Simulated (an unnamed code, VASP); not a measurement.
Two plane-wave programs on K

```
K
1.0
     4.66607    0.00000    0.00000
    -2.33303    4.04093    0.00000
     0.00000    0.00000   15.10149
K
4
Cartesian
  0.0000 0.0000 0.0000
  0.0000 0.0000 7.5507
  0.0000 2.6940 3.7754
  2.3330 1.3470 11.3261
```

Alike in both runs: functional PBEsol; k mesh 12 × 12 × 4; occupations gaussian, width 0.1 eV; no spin polarisation.

The unnamed code relaxed the structure, and its values are those at the end. VASP's run is a single point on that final structure, the one shown.

|  | VASP | unnamed code |
| --- | --- | --- |
| version | VASP 6.6.1 | unnamed code |
| potentials or method | VASP PAW PBE potentials, release 64 (K_sv) | scalar-relativistic, plane waves, PAW |
| plane-wave cutoff (eV) | 520 | 420 |
| valence electrons in the cell | 36 | 36 |

|  | VASP | unnamed code | unnamed code less VASP |
| --- | --- | --- | --- |
| gap on the k mesh at the Fermi level (eV) | none | none | - |
| pressure (GPa) | 0.0 | 0.0 | +0.01 |

VASP's potentials were made for PBE, not for PBEsol. A gap of «none» marks a metal or a gap that the smearing closes.

Cost of the runs:

|  | unnamed code | VASP |
| --- | --- | --- |
| wall time | 50 s | not given |
| run on | 1 thread | 1 core |
| processor | Arm Neoverse V2 | Intel Xeon Platinum 8488C (Sapphire Rapids) |
| launch command | `dft run input.yaml --threads 1 --pin off --max-ram 2560MiB --backend cpu --events-out ev --progress --plain --runs-dir out` | `mpirun -np 1 vasp_std > vasp.out` |

Each run was timed once on a host shared with other jobs, which can slow it. The unnamed code's time covers its whole relaxation, of 4 steps. The unnamed code was a development build. These times show the scale of the cost.
